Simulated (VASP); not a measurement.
# ZrB2 (P6/mmm) in VASP: a series of runs

The runs below take ZrB2 through elastic constants, with PBEsol.

Program: VASP 6.6.1. These are calculated values, not measurements. Logs are shortened: lines on timing, memory, paths and dates and some standing lists are left out, and cuts for length are marked.

**1. The cell of the first run**

It takes space group P6/mmm (No. 191, hexagonal). Conventional cell: a = 3.102 Å, b = 3.102 Å, c = 3.437 Å, α = 90.00°, β = 90.00°, γ = 120.00°. Zr (site symmetry 6/mmm) has 12 B at 2.48 Å and 6 Zr at 3.10 Å within 3.3 Å. Within 2.5 Å of B (site symmetry -6m2) lie 3 B at 1.79 Å and 6 Zr at 2.48 Å.

**2. Elastic constants, PBEsol**

The input, INCAR:

```
ALGO = Normal ; EDIFF = 1E-8
ENCUT = 600 ; GGA = PS
IBRION = 6 ; ISIF = 3
ISMEAR = -1 ; LASPH = True
LCHARG = False ; LREAL = False
LWAVE = False ; NELM = 80
NFREE = 2 ; NSW = 1
POTIM = 0.015 ; PREC = Accurate
SIGMA = 0.1
```

The input, KPOINTS:

```
k-points
0
Gamma
  16 16 12
```

The input, POSCAR:

```
ZrB2
1.0
    3.1017089005      0.0000000000      0.0000000000
   -1.5508544503      2.6861587030      0.0000000000
    0.0000000000      0.0000000000      3.4372571127
Zr B
1 2
Direct
    0.0000000000      0.0000000000      0.0000000000
    0.3333333333      0.6666666667      0.5000000000
    0.6666666667      0.3333333333      0.5000000000
```

Potentials or basis: VASP PAW PBE potentials, release 64 (Zr_sv, B).

The run is started by

```sh
> cat potpaw_PBE.64/Zr_sv/POTCAR potpaw_PBE.64/B/POTCAR > POTCAR
> mpirun -np 1 vasp_std > vasp.out
```

OUTCAR:

```text
EDIFF = 1E-8
   ENCUT = 600
   GGA = PS
   IBRION = 6
   ISIF = 3
   ISMEAR = -1
   LASPH = True
   LREAL = False
   NELM = 80
   NFREE = 2
   NSW = 1
   POTIM = 0.015
   PREC = Accurate

 ion  position               nearest neighbor table
   1  0.000  0.000  0.000-   2 2.48   3 2.48   2 2.48   3 2.48   3 2.48   3 2.48   2 2.48   2 2.48
                             3 2.48   3 2.48   2 2.48   2 2.48
   2  0.333  0.667  0.500-   3 1.79   3 1.79   3 1.79   1 2.48   1 2.48   1 2.48   1 2.48   1 2.48
                             1 2.48
   3  0.667  0.333  0.500-   2 1.79   2 1.79   2 1.79   1 2.48   1 2.48   1 2.48   1 2.48   1 2.48
                             1 2.48

  LATTYP: Found a hexagonal cell.
 ALAT       =     3.1017089005
 C/A-ratio  =     1.1081817227

  Lattice vectors:

 A1 = (   3.1017089005,   0.0000000000,   0.0000000000)
 A2 = (  -1.5508544503,   2.6861587030,   0.0000000000)
 A3 = (   0.0000000000,   0.0000000000,   3.4372571127)

Analysis of symmetry for initial positions (statically):
=====================================================================
 Subroutine PRICEL returns:
 Original cell was already a primitive cell.

 Routine SETGRP: Setting up the symmetry group for a
 hexagonal supercell.

 Subroutine GETGRP returns: Found 24 space group operations
 (whereof 24 operations were pure point group operations)
 out of a pool of 24 trial point group operations.

The static configuration has the point symmetry D_6h.

Analysis of symmetry for dynamics (positions and initial velocities):
=====================================================================
 Subroutine PRICEL returns:
 Original cell was already a primitive cell.

 Routine SETGRP: Setting up the symmetry group for a
 hexagonal supercell.

 Subroutine GETGRP returns: Found 24 space group operations
 (whereof 24 operations were pure point group operations)
 out of a pool of 24 trial point group operations.

The dynamic configuration has the point symmetry D_6h.

 Subroutine INISYM returns: Found 24 space group operations
 (whereof 24 operations are pure point group operations),
 and found     1 'primitive' translations

----------------------------------------------------------------------------------------

                                     Primitive cell

  volume of cell :      28.6381

  direct lattice vectors                    reciprocal lattice vectors
     3.101708900  0.000000000  0.000000000     0.322402918  0.186139411  0.000000000
    -1.550854450  2.686158703  0.000000000     0.000000000  0.372278823  0.000000000
     0.000000000  0.000000000  3.437257113     0.000000000  0.000000000  0.290929647

  length of vectors
     3.101708900  3.101708901  3.437257113     0.372278823  0.372278823  0.290929647

  position of ions in fractional coordinates (direct lattice)
     0.000000000  0.000000000  0.000000000
     0.333333333  0.666666667  0.500000000
     0.666666667  0.333333333  0.500000000

  ion indices of the primitive-cell ions
   primitive index   ion index
                 1           1
                 2           2
                 3           3

----------------------------------------------------------------------------------------

 KPOINTS: k-points

Automatic generation of k-mesh.
 Grid dimensions read from file:
 generate k-points for:   16   16   12
[... 116 lines left out ...]

  FORCE on cell =-STRESS in cart. coord.  units (eV):
  Direction    XX          YY          ZZ          XY          YZ          ZX
  --------------------------------------------------------------------------------------
  -------------------------------------------------------------------------------------
  Total        2.7525303      2.7525303      2.7543909     -0.0000000      0.0000000      0.0000000
  in kB      153.9919328    153.9919328    154.0960229     -0.0000000      0.0000000      0.0000000
  external PRESSURE =     154.0266295 kB  Pullay stress =       0.0000000 kB
[... 92 lines left out ...]
  FREE ENERGIE OF THE ION-ELECTRON SYSTEM (eV)
  ---------------------------------------------------
  free  energy   TOTEN  =       -26.2774896220 eV

  energy  without entropy=      -26.2698163101  energy(sigma->0) =      -26.27365297

[... ionic steps 4 to 18 ...]

--------------------------------------- Ionic step       19  -------------------------------------------

 number of electron      18.0000000 magnetization

------------------------ aborting loop because EDIFF is reached ----------------------------------------
[... 69 lines left out ...]
--------------------------------------- Ionic step       21  -------------------------------------------

 number of electron      18.0000000 magnetization

 Free energy of the ion-electron system (eV)
  ---------------------------------------------------
  ext. energy  EPLUGINS =         0.00000000
  ---------------------------------------------------
  free energy    TOTEN  =       -26.33164905 eV

  energy without entropy =      -26.32377283  energy(sigma->0) =      -26.32771094

 E-fermi :  11.2251     XC(G=0): -12.8744

 val. band max:       11.1774020763   @ k =   0.1875   0.1875   0.1667
 cond. band min:      11.2284993163   @ k =   0.1875   0.1875   0.0833
 fundamental gap:      0.0510972399
 Fermi energy:        11.2250543403

 k-point     1 :       0.0000    0.0000    0.0000
  band No.  band energies     occupation
      1     -37.0386      2.00000
      2     -15.3072      2.00000
      3     -14.6365      2.00000
      4     -14.6365      2.00000
      5      -1.7809      2.00000
      6       8.4210      2.00000
      7       8.4210      2.00000
      8       8.4534      2.00000
      9       9.0087      2.00000
     10      14.9517      0.00000
     11      14.9517      0.00000
     12      15.8455      0.00000
     13      15.8455      0.00000
[... 354 lines left out ...]
  band No.  band energies     occupation
      1     -36.9006      2.00000
      2     -15.5640      2.00000
      3     -15.1062      2.00000
      4     -15.0272      2.00000
      5       0.8606      2.00000
      6       4.7020      2.00000
      7       6.3152      2.00000
      8       7.5938      2.00000
      9      10.8100      1.96899
     10      11.3461      0.45917
     11      12.5776      0.00000
     12      17.0578      0.00000
     13      18.0226      0.00000

 [... further k-points ...]
[... 5 lines left out ...]
  --------------------------------------------------------------------------------------
  -------------------------------------------------------------------------------------
  Total        2.7557820      2.7557820      2.7560885     -0.0000000      0.0000000      0.0000000
  in kB      154.1738486    154.1738486    154.1909998     -0.0000000      0.0000000      0.0000000
  external PRESSURE =     154.1795656 kB  Pullay stress =       0.0000000 kB
[... 18 lines left out ...]
  FREE ENERGIE OF THE ION-ELECTRON SYSTEM (eV)
  ---------------------------------------------------
  free  energy   TOTEN  =       -26.3316490464 eV

  energy  without entropy=      -26.3237728282  energy(sigma->0) =      -26.32771094

 INTERNAL STRAIN TENSORS FROM STRAINED CELLS
 ============================================

 INTERNAL STRAIN TENSOR FOR ION    1 for displacements in x,y,z  (eV/Angst):
          X           Y           Z          XY          YZ          ZX
  --------------------------------------------------------------------------------
  x     0.00000     0.00000     0.00000    -0.00000    -0.00000    -0.00000
  y     0.00000     0.00000     0.00000     0.00000     0.00000     0.00000
  z     0.00000     0.00000     0.00000     0.00000     0.00000     0.00000

 INTERNAL STRAIN TENSORS FROM DISPLACED ATOMS
 ============================================

 INTERNAL STRAIN TENSOR FOR ION    1 for displacements in x,y,z  (eV/Angst):
          X           Y           Z          XY          YZ          ZX
  --------------------------------------------------------------------------------
  x     0.00000     0.00000     0.00000     0.00000     0.00000     0.00000
  y     0.00000     0.00000     0.00000     0.00000     0.00000     0.00000
  z     0.00000     0.00000     0.00000     0.00000     0.00000     0.00000

 INTERNAL STRAIN TENSOR FOR ION    3 for displacements in x,y,z  (eV/Angst):
          X           Y           Z          XY          YZ          ZX
  --------------------------------------------------------------------------------
  x     0.00000    -0.00000     0.00000    -0.81403     0.00000     0.00000
  y    -0.81403     0.81403     0.00000    -0.00000     0.00000     0.00000
  z     0.00000     0.00000     0.00000     0.00000     0.00000     0.00000

 Eigenvectors and eigenvalues of the dynamical matrix
 ----------------------------------------------------

   1 f  =   25.476487 THz   160.073491 2PiTHz  849.804146 cm-1   105.362238 meV
             X         Y         Z           dx          dy          dz
      0.000000  0.000000  0.000000     0.000000   -0.000000   -0.000000
     -0.000000  1.790772  1.718629     0.382950   -0.594432    0.000000
      1.550854  0.895386  1.718629    -0.382950    0.594432    0.000000
[... 43 lines left out ...]
   9 f/i=    0.002330 THz     0.014642 2PiTHz    0.077733 cm-1     0.009638 meV
             X         Y         Z           dx          dy          dz
      0.000000  0.000000  0.000000    -0.000000    0.000000   -0.899043
     -0.000000  1.790772  1.718629    -0.000000    0.000000   -0.309614
      1.550854  0.895386  1.718629    -0.000000    0.000000   -0.309614

--------------------------------------------------------------------------------------------------------

 ELASTIC MODULI CONTR FROM IONIC RELAXATION (kBar)
 Direction    XX          YY          ZZ          XY          YZ          ZX
 --------------------------------------------------------------------------------
 XX          -2.5825      2.5825     -0.0000      0.0000      0.0000      0.0000
 YY           2.5825     -2.5825      0.0000      0.0000      0.0000     -0.0000
 ZZ          -0.0000      0.0000     -0.0000      0.0000      0.0000     -0.0000
 XY           0.0000      0.0000      0.0000     -2.5825      0.0000      0.0000
 YZ           0.0000      0.0000      0.0000      0.0000      0.0000      0.0000
 ZX           0.0000     -0.0000     -0.0000      0.0000      0.0000     -0.0000
 --------------------------------------------------------------------------------

 TOTAL ELASTIC MODULI (kBar)
 Direction    XX          YY          ZZ          XY          YZ          ZX
 --------------------------------------------------------------------------------
 XX        6705.2357    659.8429   1621.5733     -0.0000      0.0000     -0.0000
 YY         659.8429   6705.2357   1621.5733     -0.0000      0.0000     -0.0000
 ZZ        1621.5733   1621.5733   5241.4959     -0.0000      0.0000     -0.0000
 XY          -0.0000     -0.0000     -0.0000   3022.6964      0.0000     -0.0000
 YZ           0.0000      0.0000      0.0000     -0.0000   3126.1478     -0.0000
 ZX          -0.0000      0.0000     -0.0000     -0.0000     -0.0000   3126.1482
 --------------------------------------------------------------------------------
```

It took 26 min on 1 thread of Intel Xeon 6975P-C (Granite Rapids), shared host; peak memory 0.84 GiB.

Results:

| Quantity | Value |
| --- | --- |
| Voigt bulk modulus | 309 GPa |
| Highest phonon frequency at Γ | 850 cm⁻¹ |

Phonon frequencies in cm⁻¹ (negative: imaginary):
| q point | frequencies |
| --- | --- |
| (0.000, 0.000, 0.000) | 0 0 0 497 497 532 599 850 850 |

Elastic tensor in Voigt notation (GPa, in the Cartesian axes of the cell as first typed):
```
686  81 178   0   0   0
 81 686 178   0   0   0
178 178 540   0   0   0
  0   0   0 313   0   0
  0   0   0   0 313   0
  0   0   0   0   0 302
```

Clamped-ion elastic tensor (GPa):
```
686  81 178   0   0   0
 81 686 178   0   0   0
178 178 540   0   0   0
  0   0   0 313   0   0
  0   0   0   0 313   0
  0   0   0   0   0 303
```

Note on the elastic constants: the cell is under a pressure of 15.4 GPa, the mean of the first three numbers on the first "in kB" line of OUTCAR. With IBRION = 6, VASP's tables follow a convention in which the nine constants of the upper-left block (C11, C12, …, C33) lack the cell's pressure, while stability, moduli and sound speeds follow from the slopes of stress against strain, which include it. So 15.4 GPa was added to those nine, and the others, such as C44, are unchanged. That makes C11 686 GPa in place of 671, and the Voigt bulk modulus 309 GPa in place of 294. The table in the OUTCAR excerpt is as VASP printed it.

Caveat: the cell is under stress, which shifts elastic constants; the PAW data sets were made with another functional, which shifts forces and pressure a little.

**3. Elastic constants, PBEsol**

This run uses another cell than the first one, of 9.81 Å³/atom.

The input, INCAR:

```
SYSTEM = ZrB2
ALGO = Normal ; EDIFF = 1E-8
ENCUT = 600 ; GGA = PS
IBRION = 6 ; ISIF = 3
ISMEAR = -1 ; LASPH = .True.
LCHARG = .True. ; LREAL = .False.
LWAVE = .False. ; NBANDS = 16
NELM = 80 ; NFREE = 2
NSW = 1 ; POTIM = 0.015
PREC = Accurate ; SIGMA = 0.1
```

The input, KPOINTS:

```
k-points
0
Gamma
  16 16 12
  0 0 0
```

The input, POSCAR:

```
ZrB2
1.0
    3.1289389562      0.0000000000      0.0000000000
   -1.5644694781      2.7097406229      0.0000000000
    0.0000000000      0.0000000000      3.4720427213
Zr B
1 2
Direct
    0.0000000000      0.0000000000      0.0000000000
    0.3333333333      0.6666666667      0.5000000000
    0.6666666667      0.3333333333      0.5000000000
```

Potentials or basis: VASP PAW PBE potentials, release 64 (Zr_sv, B).

The run is started by

```sh
> cat potpaw_PBE.64/Zr_sv/POTCAR potpaw_PBE.64/B/POTCAR > POTCAR
> mpirun -np 1 vasp_std > vasp.out
```

Run time: 2 h. Hardware: 1 thread of Oxide Virtual Turin-like, shared host; peak memory 0.89 GiB.

Results (log left out):

| Quantity | Value |
| --- | --- |
| Voigt bulk modulus | 279 GPa |
| Highest phonon frequency at Γ | 818 cm⁻¹ |

Phonon frequencies in cm⁻¹ (negative: imaginary):
```
              q point                    frequencies
(0.000, 0.000, 0.000)  0 0 0 479 479 506 581 818 818
```

Elastic tensor in Voigt notation (GPa, in the Cartesian axes of the cell as first typed):
```
636  67 153   0   0   0
 67 636 153   0   0   0
153 153 495   0   0   0
  0   0   0 289   0   0
  0   0   0   0 289   0
  0   0   0   0   0 284
```

Clamped-ion elastic tensor (GPa):
```
636  67 153   0   0   0
 67 636 153   0   0   0
153 153 495   0   0   0
  0   0   0 289   0   0
  0   0   0   0 289   0
  0   0   0   0   0 285
```

Note on the elastic constants: here the cell is under a pressure of 7.3 GPa, so 7.3 GPa was added to the nine constants of the upper-left block (C11, C12, …, C33). That makes C11 636 GPa in place of 629, and the Voigt bulk modulus 279 GPa in place of 272.

Caveat: the cell is under stress, which shifts elastic constants; the PAW data sets were made with another functional, which shifts forces and pressure a little.

**4. Elastic constants, PBEsol**

This run uses another cell than the first one, of 9.92 Å³/atom.

The input, INCAR:

```
SYSTEM = ZrB2
PREC     = Accurate       ! precision mode
ENCUT    = 600            ! plane-wave cutoff, eV
EDIFF    = 1E-8           ! SCF threshold, eV
ISMEAR   = -1             ! smearing method
SIGMA    = 0.1            ! smearing width, eV
LREAL    = .False.        ! projectors in reciprocal space
LASPH    = .True.         ! aspherical terms in the spheres
NELM     = 60             ! most SCF steps
ALGO     = Normal         ! electronic algorithm
ISIF     = 3              ! what is computed and relaxed
LWAVE    = .False.        ! write WAVECAR
LCHARG   = .False.        ! write CHGCAR
GGA      = PS             ! functional
IBRION   = 6              ! ionic algorithm
NFREE    = 2            
POTIM    = 0.015          ! step
NSW      = 1              ! ionic steps
```

The input, KPOINTS:

```
Automatic mesh
0
Gamma
  16 16 12
  0 0 0
```

The input, POSCAR:

```
ZrB2
1.0
    3.1398298234      0.0000000000      0.0000000000
   -1.5699149117      2.7191723906      0.0000000000
    0.0000000000      0.0000000000      3.4861813766
Zr B
1 2
Direct
    0.0000000000      0.0000000000      0.0000000000
    0.3333333333      0.6666666667      0.5000000000
    0.6666666667      0.3333333333      0.5000000000
```

The run is started by

```sh
> cat potpaw_PBE.64/Zr_sv/POTCAR potpaw_PBE.64/B/POTCAR > POTCAR
> mpirun -np 1 vasp_std > vasp.out
```

Wall time 1.7 h (1 thread of Oxide Virtual Turin-like, shared host); peak memory 0.8 GiB.

Results (log left out):

```yaml
Voigt_bulk_modulus: 268 GPa
Highest_phonon_frequency_at_Γ: 805 cm⁻¹
```

Phonon frequencies in cm⁻¹ (negative: imaginary):
| q point | frequencies |
| --- | --- |
| (0.000, 0.000, 0.000) | 0 0 0 472 472 496 574 805 805 |

Elastic tensor in Voigt notation (GPa, in the Cartesian axes of the cell as first typed):
```
617  62 143   0   0   0
 62 617 143   0   0   0
143 143 478   0   0   0
  0   0   0 280   0   0
  0   0   0   0 280   0
  0   0   0   0   0 277
```

Clamped-ion elastic tensor (GPa):
```
617  62 143   0   0   0
 62 617 143   0   0   0
143 143 478   0   0   0
  0   0   0 280   0   0
  0   0   0   0 280   0
  0   0   0   0   0 278
```

Note on the elastic constants: here the cell is under a pressure of 4.3 GPa, so 4.3 GPa was added to the nine constants of the upper-left block (C11, C12, …, C33). That makes C11 617 GPa in place of 612, and the Voigt bulk modulus 268 GPa in place of 263.

Caveat: the cell is under stress, which shifts elastic constants; the PAW data sets were made with another functional, which shifts forces and pressure a little.
